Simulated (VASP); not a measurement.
# Gd (Im-3m) in VASP: notebook

Gd is run at these levels: PBE; tasks: single point.

Program: VASP 6.6.1. These are calculated values, not measurements. Logs are shortened: lines on timing, memory, paths and dates and some standing lists are left out, and cuts for length are marked.

## 1. The cell of the first run

Symmetry: Im-3m, No. 229, cubic system. Conventional cell: a = 3.964 Å, b = 3.964 Å, c = 3.964 Å, α = 90.00°, β = 90.00°, γ = 90.00°. Within 4.5 Å of Gd (site symmetry m-3m) lie 14 Gd at 3.43 to 3.96 Å.

This isn't the form of Gd at room conditions, which is hcp.

## 2. Single point, PBE, collinear spin, ferromagnetic start (31.14 Å³/atom)

Input file INCAR:

```
ALGO = Normal
EDIFF = 1E-7
ENCUT = 520
GGA = PE
ISIF = 2
ISMEAR = -1
ISPIN = 2
LASPH = T
LCHARG = T
LELF = T
LMAXMIX = 6
LORBIT = 11
LREAL = F
LVHAR = T
LWAVE = F
MAGMOM = 7
NBANDS = 19
NELM = 150
PREC = Accurate
SIGMA = 0.05
```

Input file KPOINTS:

```
k-points
0
Gamma
  13 13 13
```

Input file POSCAR:

```
Gd
1.0
   -1.9820241991      1.9820241991      1.9820241991
    1.9820241991     -1.9820241991      1.9820241991
    1.9820241991      1.9820241991     -1.9820241991
Gd
1
Direct
    0.0000000000      0.0000000000      0.0000000000
```

Potentials or basis: VASP PAW PBE potentials, release 64 (Gd).

Launch:

```bash
cat potpaw_PBE.64/Gd/POTCAR > POTCAR
mpirun -np 1 vasp_std > vasp.out
```

OUTCAR:

```text
EDIFF = 1E-7
   ENCUT = 520
   GGA = PE
   ISIF = 2
   ISMEAR = -1
   ISPIN = 2
   LASPH = T
   LORBIT = 11
   LREAL = F
   NELM = 150
   PREC = Accurate

 ion  position               nearest neighbor table
   1  0.000  0.000  0.000-

  LATTYP: Found a body centered cubic cell.
 ALAT       =     3.9640483982

  Lattice vectors:

 A1 = (  -1.9820241991,   1.9820241991,   1.9820241991)
 A2 = (   1.9820241991,  -1.9820241991,   1.9820241991)
 A3 = (   1.9820241991,   1.9820241991,  -1.9820241991)

Analysis of symmetry for initial positions (statically):
=====================================================================
 Subroutine PRICEL returns:
 Original cell was already a primitive cell.

 Routine SETGRP: Setting up the symmetry group for a
 body centered cubic supercell.

 Subroutine GETGRP returns: Found 48 space group operations
 (whereof 48 operations were pure point group operations)
 out of a pool of 48 trial point group operations.

The static configuration has the point symmetry O_h .

Analysis of symmetry for dynamics (positions and initial velocities):
=====================================================================
 Subroutine PRICEL returns:
 Original cell was already a primitive cell.

 Routine SETGRP: Setting up the symmetry group for a
 body centered cubic supercell.

 Subroutine GETGRP returns: Found 48 space group operations
 (whereof 48 operations were pure point group operations)
 out of a pool of 48 trial point group operations.

The dynamic configuration has the point symmetry O_h .

Analysis of structural, dynamic, and magnetic symmetry:
=====================================================================
 Subroutine PRICEL returns:
 Original cell was already a primitive cell.

 Routine SETGRP: Setting up the symmetry group for a
 body centered cubic supercell.

 Subroutine GETGRP returns: Found 48 space group operations
 (whereof 48 operations were pure point group operations)
 out of a pool of 48 trial point group operations.

The overall configuration has the point symmetry O_h .

 Subroutine INISYM returns: Found 48 space group operations
 (whereof 48 operations are pure point group operations),
 and found     1 'primitive' translations

----------------------------------------------------------------------------------------

                                     Primitive cell

  volume of cell :      31.1449

[... 98 lines left out ...]
   NUPDOWN=      -1.0000    fix difference up-down
   EMIN   =  10.00;   EMAX   =-10.00  energy-range for DOS
   EFERMI =   0.00;   METHOD = LEGACY
   ISMEAR =    -1;   SIGMA  =   0.05  broadening in eV -4-tet -1-fermi 0-gaus
   EFERMI_NEDOS =   21; number of points for ismear=-14 and -15
   IALGO  =     38    algorithm
   IMIX   =      4    mixing-type and parameters
     AMIX     =   0.40;   BMIX     =  1.00
     AMIX_MAG =   1.60;   BMIX_MAG =  1.00
  volume/ion in A,a.u.               =      31.14       210.18
  Fermi-wavevector in a.u.,A,eV,Ry     =   1.363651  2.576928 25.300650  1.859545
  Thomas-Fermi vector in A             =   2.490036
   LORBIT       =     11    0 simple, 1 ext, 2 COOP (PROOUT), +10 PAW based schemes
   GGA     = PE    functional components
   LHFCALC =     F    Hartree Fock is set to
   AEXX    =    0.0000 exact exchange contribution
   IVDW    =     0    specifies the selected vdW correction
   LEPSILON=     F    determine dielectric tensor
   LRPA    =     F    only Hartree local field effects (RPA)
 spin polarized calculation
  energy-cutoff  :      520.00
  volume of cell :       31.14
 maximum number of plane-waves:       887
 NGX is ok and might be reduce to    28
   NGX = 13   NGY = 13   NGZ = 13

 number of electron      17.9999994 magnetization       7.6404737

 Free energy of the ion-electron system (eV)
  ---------------------------------------------------
  ext. energy  EPLUGINS =         0.00000000
  ---------------------------------------------------
  free energy    TOTEN  =       -11.60692388 eV

  energy without entropy =      -11.59298771  energy(sigma->0) =      -11.59995579

 E-fermi :   3.2735     XC(G=0): -10.2443

 val. band max:        3.2731789855   @ k =   0.3077   0.2308   0.1538
 cond. band min:       3.2737876510   @ k =   0.1538   0.1538   0.0769
 fundamental gap:      0.0006086655
 Fermi energy:         3.2734648872

 spin component 1

 k-point     1 :       0.0000    0.0000    0.0000
  band No.  band energies     occupation
      1     -41.9517      1.00000
      2     -18.9062      1.00000
      3     -18.9062      1.00000
      4     -18.9062      1.00000
      5      -1.8992      1.00000
      6      -1.6001      1.00000
[... 517 lines left out ...]
     18      13.9082      0.00000
     19      14.2192      0.00000

 [... further k-points ...]

 spin component 2

 k-point     1 :       0.0000    0.0000    0.0000
  band No.  band energies     occupation
      1     -38.7013      1.00000
      2     -16.4833      1.00000
      3     -16.4833      1.00000
      4     -16.4833      1.00000
      5      -0.9747      1.00000
      6       3.6929      0.00023
[... 517 lines left out ...]
     18      14.9489      0.00000
     19      15.6085      0.00000

 [... further k-points ...]

------------------------ aborting loop because EDIFF is reached ----------------------------------------

  FORCE on cell =-STRESS in cart. coord.  units (eV):
  Direction    XX          YY          ZZ          XY          YZ          ZX
  --------------------------------------------------------------------------------------
  -------------------------------------------------------------------------------------
  Total        0.4346498      0.4346498      0.4346498     -0.0000000      0.0000000     -0.0000000
  in kB       22.3595569     22.3595569     22.3595569     -0.0000000      0.0000000     -0.0000000
  external PRESSURE =      22.3595569 kB  Pullay stress =       0.0000000 kB

 VOLUME and BASIS-vectors are now :
 -----------------------------------------------------------------------------
  energy-cutoff  :      520.00
  volume of cell :       31.14
      direct lattice vectors                 reciprocal lattice vectors
    -1.982024199  1.982024199  1.982024199     0.000000000  0.252267354  0.252267354
     1.982024199 -1.982024199  1.982024199     0.252267354  0.000000000  0.252267354
     1.982024199  1.982024199 -1.982024199     0.252267354  0.252267354  0.000000000

 POSITION                                       TOTAL-FORCE (eV/Angst)
 -----------------------------------------------------------------------------------
      0.00000      0.00000      0.00000         0.000000      0.000000      0.000000
 -----------------------------------------------------------------------------------
    total drift:                                0.000000     -0.000000      0.000000

  FREE ENERGIE OF THE ION-ELECTRON SYSTEM (eV)
  ---------------------------------------------------
  free  energy   TOTEN  =       -11.6069238839 eV

  energy  without entropy=      -11.5929877060  energy(sigma->0) =      -11.59995579

 total charge

# of ion       s       p       d       f       tot
--------------------------------------------------
    1        2.075   5.557   0.626   6.971  15.229

 magnetization (x)

# of ion       s       p       d       f       tot
--------------------------------------------------
    1        0.003  -0.057   0.252   6.825   7.023
```

OSZICAR:

```text
N       E                     dE             d eps       ncg     rms          rms(c)
DAV:   1     0.972131983236E+02    0.97213E+02   -0.63259E+03  8128   0.484E+03
DAV:   2     0.523671222598E+01   -0.91976E+02   -0.80926E+02  8130   0.326E+02
DAV:   3    -0.779621574944E+01   -0.13033E+02   -0.12681E+02  9648   0.100E+02
DAV:   4    -0.950089847926E+01   -0.17047E+01   -0.16929E+01 12556   0.264E+01
[... 17 lines left out ...]
DAV:  22    -0.116069241589E+02   -0.23795E-05   -0.43823E-06 10797   0.358E-02    0.320E-01
DAV:  23    -0.116069236352E+02    0.52373E-06   -0.25681E-06  9967   0.346E-02    0.211E-01
DAV:  24    -0.116069242017E+02   -0.56650E-06   -0.25947E-06  9952   0.338E-02    0.109E-02
DAV:  25    -0.116069238584E+02    0.34330E-06   -0.36449E-07  8589   0.119E-02    0.660E-03
DAV:  26    -0.116069238839E+02   -0.25496E-07   -0.31857E-08  5339   0.147E-03
   1 F= -.11606924E+02 E0= -.11599956E+02  d E =-.139362E-01  mag=     7.6405
```

Wall time 7.7 min (1 thread of Oxide Virtual Turin-like, shared host); peak memory 0.21 GiB.

What came out:

```yaml
Free_energy: -11.6069 eV
Pressure: 2.2 GPa
Net_moment: 7.64 μB per cell
Site_moments: Gd +7.02 μB
Valence_electrons_inside_the_program's_atomic_spheres: Gd 15.23
```

Caveat: spin-orbit coupling is left out, which moves the levels of the heavy elements; semilocal functionals describe open f shells poorly, which spoils levels, moments and volumes.

(Continued in part 2 of 2.)
